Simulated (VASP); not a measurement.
Set up this calculation in VASP 6.6.1, as the native input.

```
Task                   : single point
Functional             : PBE
Dispersion             : D3(BJ)
Potentials or basis    : VASP PAW PBE potentials, release 64 (Zr_sv, Se)
Cutoff                 : 400 eV
k mesh                 : 9 × 9 × 1
Occupations            : gaussian, width 0.1 eV
Spin                   : no spin polarisation
Dipole correction      : yes
Further INCAR settings : ALGO = Normal; EDIFF = 1e-06; NBANDS = 19; NELMDL = -8
```

The structure of ZrSe2 lies in POSCAR:

```
ZrSe2
1.0
    3.6744287316      0.0000000000      0.0000000000
   -1.8372143658      3.1821486259      0.0000000000
    0.0000000000      0.0000000000     24.4404067438
Zr Se
1 2
Direct
    0.0000000000      0.0000000000      0.2493331242
    0.3333333333      0.6666666667      0.3145449263
    0.6666666667      0.3333333333      0.1841213220
```

The input as run:

INCAR

```
PREC     = Accurate       # precision mode
ENCUT    = 400            # plane-wave cutoff, eV
EDIFF    = 1E-6           # SCF threshold, eV
ISMEAR   = 0              # smearing method
SIGMA    = 0.1            # smearing width, eV
LREAL    = False          # projectors in reciprocal space
LASPH    = True           # aspherical terms in the spheres
NELM     = 120            # most SCF steps
ALGO     = Normal         # electronic algorithm
ISIF     = 2              # what is computed and relaxed
LWAVE    = False          # write WAVECAR
LCHARG   = False          # write CHGCAR
LDIPOL   = True         
IDIPOL   = 3            
DIPOL    = 0.5 0.5 0.249
GGA      = PE             # functional
IVDW     = 12             # dispersion correction
NBANDS   = 19             # bands
GGA_COMPAT= False        
NELMDL   = -8
```

KPOINTS

```
regular mesh
0
Gamma
  9 9 1
```

Potentials or basis: VASP PAW PBE potentials, release 64 (Zr_sv, Se).

Command:

```bash
$ cat potpaw_PBE.64/Zr_sv/POTCAR potpaw_PBE.64/Se/POTCAR > POTCAR
$ mpirun -np 1 vasp_std > vasp.out
```

It gave:

The largest force is 0.419 eV/Å and the band gap on the k mesh is 0.21 eV (least direct gap 1.05 eV). The dispersion energy per atom is -0.286 eV.

Caveat: semilocal functionals underestimate gaps, and a narrow one can read as zero.

Wall time 47 s on 1 thread of Intel(R) Xeon(R) Platinum 8375C CPU @ 2.90GHz (Ice Lake), on a shared host, peak memory 0.31 GiB.
